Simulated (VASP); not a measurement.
# Ge3Te2O (P-3m1) in VASP: single point with PBE

Aim: the single point of Ge3Te2O with PBE.

All numbers are computed with VASP 6.6.1; they aren't measurements. Logs are shortened: lines on timing, memory, paths and dates and some standing lists are left out, and cuts for length are marked.

## Step 1: The cell of the first run

It takes space group P-3m1 (No. 164, trigonal). The conventional cell has a = 4.912 Å, b = 4.912 Å, c = 5.981 Å, α = 90.00°, β = 90.00°, γ = 120.00°. Ge (site symmetry 3m) has 5 Te at 2.78 to 3.20 Å and 6 Ge at 3.06 to 3.65 Å and 3 O at 3.38 Å within 3.7 Å. Ge (site symmetry -3m) has 2 O at 2.99 Å and 6 Ge at 3.06 Å and 6 Te at 3.27 Å within 3.9 Å. Within 3.7 Å of Te (site symmetry 3m) lie 8 Ge at 2.78 to 3.27 Å and 3 O at 3.14 Å. Within 3.9 Å of O (site symmetry -3m) lie 8 Ge at 2.99 to 3.38 Å and 6 Te at 3.14 Å.

The cell was generated, and may not be a known phase.

## Step 2: Single point, PBE

Contents of INCAR:

```
ALGO = Normal
EDIFF = 1E-6
ENCUT = 600
GGA = PE
GGA_COMPAT = F
ISIF = 2
ISMEAR = 0
LASPH = T
LCHARG = F
LREAL = F
LWAVE = F
NBANDS = 39
NELM = 120
PREC = Accurate
SIGMA = 0.15
```

Contents of KPOINTS:

```
k-points
0
Gamma
  3 3 2
```

Contents of POSCAR:

```
Ge3Te2O
1.0
    4.9122948252      0.0000000030      0.0000000000
   -2.4561474152      4.2541721080      0.0000000000
    0.0000000000      0.0000000000      5.9814661037
Ge Te O
3 2 1
Direct
    0.6666666667      0.3333333333      0.3076193718
    0.3333333333      0.6666666667      0.6923806282
    0.0000000000      0.0000000000      0.5000000000
    0.6666666667      0.3333333333      0.7731844443
    0.3333333333      0.6666666667      0.2268155557
    0.0000000000      0.0000000000      0.0000000000
```

Potentials or basis: VASP PAW PBE potentials, release 64 (Ge_d, Te, O).

The run is started by

```sh
$ cat potpaw_PBE.64/Ge_d/POTCAR potpaw_PBE.64/Te/POTCAR potpaw_PBE.64/O/POTCAR > POTCAR
$ mpirun -np 1 vasp_std > vasp.out
```

OUTCAR:

```text
EDIFF = 1E-6
   ENCUT = 600
   GGA = PE
   ISIF = 2
   ISMEAR = 0
   LASPH = T
   LREAL = F
   NELM = 120
   PREC = Accurate

 ion  position               nearest neighbor table
   1  0.667  0.333  0.308-   4 2.78   5 2.88   5 2.88   5 2.88   4 3.20
   2  0.333  0.667  0.692-   5 2.78   4 2.88   4 2.88   4 2.88   5 3.20
   3  0.000  0.000  0.500-   4 3.27   5 3.27   5 3.27   4 3.27   4 3.27   5 3.27
   4  0.667  0.333  0.773-   1 2.78   2 2.88   2 2.88   2 2.88   1 3.20   3 3.27   3 3.27   3 3.27

   5  0.333  0.667  0.227-   2 2.78   1 2.88   1 2.88   1 2.88   2 3.20   3 3.27   3 3.27   3 3.27

   6  0.000  0.000  0.000-

  LATTYP: Found a hexagonal cell.
 ALAT       =     4.9122948252
 C/A-ratio  =     1.2176520988

  Lattice vectors:

 A1 = (   4.9122948252,   0.0000000030,   0.0000000000)
 A2 = (  -2.4561474152,   4.2541721080,   0.0000000000)
 A3 = (   0.0000000000,   0.0000000000,   5.9814661037)

Analysis of symmetry for initial positions (statically):
=====================================================================
 Subroutine PRICEL returns:
 Original cell was already a primitive cell.

 Routine SETGRP: Setting up the symmetry group for a
 hexagonal supercell.

 Subroutine GETGRP returns: Found 12 space group operations
 (whereof 12 operations were pure point group operations)
 out of a pool of 24 trial point group operations.

The static configuration has the point symmetry D_3d.

Analysis of symmetry for dynamics (positions and initial velocities):
=====================================================================
 Subroutine PRICEL returns:
 Original cell was already a primitive cell.

 Routine SETGRP: Setting up the symmetry group for a
 hexagonal supercell.

 Subroutine GETGRP returns: Found 12 space group operations
 (whereof 12 operations were pure point group operations)
 out of a pool of 24 trial point group operations.

The dynamic configuration has the point symmetry D_3d.

 Subroutine INISYM returns: Found 12 space group operations
 (whereof 12 operations are pure point group operations),
 and found     1 'primitive' translations

----------------------------------------------------------------------------------------

                                     Primitive cell

  volume of cell :     124.9992

  direct lattice vectors                    reciprocal lattice vectors
     4.912294825  0.000000003  0.000000000     0.203570843  0.117531681  0.000000000
    -2.456147415  4.254172108  0.000000000    -0.000000000  0.235063362  0.000000000
     0.000000000  0.000000000  5.981466104     0.000000000  0.000000000  0.167183092

  length of vectors
     4.912294825  4.912294825  5.981466104     0.235063362  0.235063362  0.167183092

  position of ions in fractional coordinates (direct lattice)
     0.666666667  0.333333333  0.307619372
     0.333333333  0.666666667  0.692380628
     0.000000000  0.000000000  0.500000000
     0.666666667  0.333333333  0.773184444
     0.333333333  0.666666667  0.226815556
     0.000000000  0.000000000  0.000000000

  ion indices of the primitive-cell ions
   primitive index   ion index
                 1           1
                 2           2
                 3           3
                 4           4
                 5           5
                 6           6

----------------------------------------------------------------------------------------

 KPOINTS: k-points

Automatic generation of k-mesh.
 Grid dimensions read from file:
 generate k-points for:    3    3    2

 Generating k-lattice:

  Cartesian coordinates                     Fractional coordinates (reciprocal lattice)
     0.067856948  0.039177227  0.000000000     0.333333333  0.000000000  0.000000000
    -0.000000000  0.078354454  0.000000000     0.000000000  0.333333333  0.000000000
     0.000000000  0.000000000  0.083591546     0.000000000  0.000000000  0.500000000

  Length of vectors
     0.078354454  0.078354454  0.083591546

  Shift w.r.t. Gamma in fractional coordinates (k-lattice)
     0.000000000  0.000000000  0.000000000

 Subroutine IBZKPT returns following result:
 ===========================================

 Found      6 irreducible k-points:

 Following reciprocal coordinates:
            Coordinates               Weight
  0.000000  0.000000  0.000000      1.000000
  0.333333 -0.000000  0.000000      6.000000
  0.333333  0.333333  0.000000      2.000000
  0.000000  0.000000  0.500000      1.000000
  0.333333 -0.000000  0.500000      6.000000
  0.333333  0.333333  0.500000      2.000000
   k-points           NKPTS =      6   k-points in BZ     NKDIM =      6   number of bands    NBANDS=     39
   number of dos      NEDOS =    301   number of ions     NIONS =      6
   total plane-waves  NPLWV =  76800
   dimension x,y,z NGX =    40 NGY =   40 NGZ =   48
   dimension x,y,z NGXF=    80 NGYF=   80 NGZF=   96
   ions per type =               3   2   1
   NGX,Y,Z   is equivalent  to a cutoff of  13.54, 13.54, 13.34 a.u.
   NGXF,Y,Z  is equivalent  to a cutoff of  27.07, 27.07, 26.68 a.u.
 SYSTEM =  unknown system
   PREC   = accura    normal or accurate (medium, high low for compatibility)
   ISTART =      0    job   : 0-new  1-cont  2-samecut
   ICHARG =      2    charge: 1-file 2-atom 10-const
   ISPIN  =      1    spin polarized calculation?
   LNONCOLLINEAR =      F non collinear calculations
   LSORBIT =      F    spin-orbit coupling
   LASPH  =      T    aspherical Exc in radial PAW
   ENCUT  =  600.0 eV  44.10 Ry    6.64 a.u.   9.81  9.81 11.95*2*pi/ulx,y,z
   NELM   =    120;   NELMIN=  2; NELMDL= -5     # of ELM steps
   EDIFF  = 0.1E-05   stopping-criterion for ELM
   LREAL  =      F    real-space projection
   EDIFFG = 0.1E-04   stopping-criterion for IOM
   NSW    =      0    number of steps for IOM
   IBRION =     -1    ionic relax: 0-MD 1-quasi-New 2-CG
   NFREE  =      0    steps in history (QN), initial steepest desc. (CG)
   ISIF   =      2    stress and relaxation
   ISYM   =      2    0-nonsym 1-usesym 2-fastsym
   POTIM  = 0.5000    time-step for ionic-motion
   TEBEG  =    0.0;   TEEND  =   0.0 temperature during run
   PSTRESS=    0.0 pullay stress
   NELECT =      60.0000    total number of electrons
   NUPDOWN=      -1.0000    fix difference up-down
   EMIN   =  10.00;   EMAX   =-10.00  energy-range for DOS
   EFERMI =   0.00;   METHOD = LEGACY
   ISMEAR =     0;   SIGMA  =   0.15  broadening in eV -4-tet -1-fermi 0-gaus
   EFERMI_NEDOS =   21; number of points for ismear=-14 and -15
   IALGO  =     38    algorithm
   IMIX   =      4    mixing-type and parameters
     AMIX     =   0.40;   BMIX     =  1.00
     AMIX_MAG =   1.60;   BMIX_MAG =  1.00
  volume/ion in A,a.u.               =      20.83       140.59
  Fermi-wavevector in a.u.,A,eV,Ry     =   1.281808  2.422265 22.354793  1.643031
  Thomas-Fermi vector in A             =   2.414156
   LORBIT       =      0    0 simple, 1 ext, 2 COOP (PROOUT), +10 PAW based schemes
   GGA     = PE    functional components
   LHFCALC =     F    Hartree Fock is set to
   AEXX    =    0.0000 exact exchange contribution
   IVDW    =     0    specifies the selected vdW correction
   LEPSILON=     F    determine dielectric tensor
   LRPA    =     F    only Hartree local field effects (RPA)
 non-spin polarized calculation
 Gauss-broadening in eV      SIGMA  =   0.15
  energy-cutoff  :      600.00
  volume of cell :      125.00
 maximum number of plane-waves:      4187
 NGX is ok and might be reduce to    40

 number of electron      60.0000003 magnetization

 Free energy of the ion-electron system (eV)
  ---------------------------------------------------
  ext. energy  EPLUGINS =         0.00000000
  ---------------------------------------------------
  free energy    TOTEN  =       -22.58915347 eV

  energy without entropy =      -22.53487265  energy(sigma->0) =      -22.56201306

 E-fermi :   6.6122     XC(G=0): -10.5532

 val. band max:        6.6076973331   @ k =   0.3333  -0.0000   0.0000
 cond. band min:       6.7933861104   @ k =   0.3333  -0.0000   0.0000
 fundamental gap:      0.1856887773
 Fermi energy:         6.6121543388

 k-point     1 :       0.0000    0.0000    0.0000
  band No.  band energies     occupation
      1     -18.3545      2.00000
      2     -18.3545      2.00000
      3     -18.3388      2.00000
      4     -18.3370      2.00000
      5     -18.3370      2.00000
      6     -18.3252      2.00000
[... 31 lines left out ...]
     38      11.5040      0.00000
     39      11.7576      0.00000

 k-point     2 :       0.3333   -0.0000    0.0000
  band No.  band energies     occupation
      1     -18.3540      2.00000
      2     -18.3530      2.00000
      3     -18.3449      2.00000
      4     -18.3335      2.00000
      5     -18.3328      2.00000
      6     -18.3175      2.00000
[... 31 lines left out ...]
     38      11.7635      0.00000
     39      12.0068      0.00000

 k-point     3 :       0.3333    0.3333    0.0000
  band No.  band energies     occupation
      1     -18.3511      2.00000
      2     -18.3511      2.00000
      3     -18.3476      2.00000
      4     -18.3338      2.00000
      5     -18.3338      2.00000
      6     -18.3145      2.00000
[... 31 lines left out ...]
     38      12.0092      0.00000
     39      12.0092      0.00000

 k-point     4 :       0.0000    0.0000    0.5000
  band No.  band energies     occupation
      1     -18.3544      2.00000
      2     -18.3544      2.00000
      3     -18.3386      2.00000
      4     -18.3370      2.00000
      5     -18.3370      2.00000
      6     -18.3244      2.00000
[... 31 lines left out ...]
     38      12.5865      0.00000
     39      12.5865      0.00000

 k-point     5 :       0.3333   -0.0000    0.5000
  band No.  band energies     occupation
      1     -18.3540      2.00000
      2     -18.3528      2.00000
      3     -18.3447      2.00000
      4     -18.3336      2.00000
      5     -18.3328      2.00000
      6     -18.3177      2.00000
[... 31 lines left out ...]
     38      10.8463      0.00000
     39      11.3526      0.00000

 k-point     6 :       0.3333    0.3333    0.5000
  band No.  band energies     occupation
      1     -18.3512      2.00000
      2     -18.3512      2.00000
      3     -18.3474      2.00000
      4     -18.3336      2.00000
      5     -18.3336      2.00000
      6     -18.3143      2.00000
[... 31 lines left out ...]
     38      11.6421      0.00000
     39      11.6421      0.00000

------------------------ aborting loop because EDIFF is reached ----------------------------------------

  FORCE on cell =-STRESS in cart. coord.  units (eV):
  Direction    XX          YY          ZZ          XY          YZ          ZX
  --------------------------------------------------------------------------------------
  -------------------------------------------------------------------------------------
  Total       -0.1394838     -0.1394838      0.1970391      0.0000000     -0.0000000      0.0000000
  in kB       -1.7878337     -1.7878337      2.5255496      0.0000000     -0.0000000      0.0000000
  external PRESSURE =      -0.3500392 kB  Pullay stress =       0.0000000 kB

 VOLUME and BASIS-vectors are now :
 -----------------------------------------------------------------------------
  energy-cutoff  :      600.00
  volume of cell :      125.00
      direct lattice vectors                 reciprocal lattice vectors
     4.912294825  0.000000003  0.000000000     0.203570843  0.117531681  0.000000000
    -2.456147415  4.254172108  0.000000000    -0.000000000  0.235063362  0.000000000
     0.000000000  0.000000000  5.981466104     0.000000000  0.000000000  0.167183092

 POSITION                                       TOTAL-FORCE (eV/Angst)
 -----------------------------------------------------------------------------------
      2.45615      1.41806      1.84001         0.000000      0.000000     -0.038288
     -0.00000      2.83611      4.14145        -0.000000     -0.000000      0.038288
      0.00000      0.00000      2.99073         0.000000     -0.000000     -0.000000
      2.45615      1.41806      4.62478        -0.000000      0.000000     -0.007402
     -0.00000      2.83611      1.35669        -0.000000     -0.000000      0.007402
      0.00000      0.00000      0.00000         0.000000     -0.000000     -0.000000
 -----------------------------------------------------------------------------------
    total drift:                                0.000000     -0.000000     -0.000000

  FREE ENERGIE OF THE ION-ELECTRON SYSTEM (eV)
  ---------------------------------------------------
  free  energy   TOTEN  =       -22.5891534716 eV

  energy  without entropy=      -22.5348726488  energy(sigma->0) =      -22.56201306
```

Run time: 61 s. Hardware: 1 thread of Intel Xeon 8481C, shared host; peak memory 0.27 GiB.

Results:

| Item | Value |
| --- | --- |
| Free energy | -22.5892 eV |
| Pressure | 0.0 GPa |
| Largest force | 0.038 eV/Å |
| Band gap on the k mesh | zero (bands 30 and 31 overlap by 1.72 eV) |

Forces on the atoms (eV/Å):
```
Ge   0.000  0.000 -0.038
Ge   0.000  0.000  0.038
Ge   0.000  0.000  0.000
Te   0.000  0.000 -0.007
Te   0.000  0.000  0.007
O    0.000  0.000  0.000
```

Levels at points of the mesh, in eV from the Fermi level:
```tsv
k point	band 28	band 29	band 30	band 31	band 32	band 33
(0.00, 0.00, 0.00)	-1.75	-1.75	-1.59	-0.68	-0.68	1.50
(0.00, 0.00, 0.50)	-2.13	-2.13	-1.73	-1.73	-0.11	1.85
```

Caveat: the k points lie up to 0.53 Å⁻¹ apart, too coarse for converged energies and pressures of a metal; spin-orbit coupling is left out, which moves the levels of the heavy elements.

The gap in the log of VASP goes by the Fermi energy; the results here count the filled bands.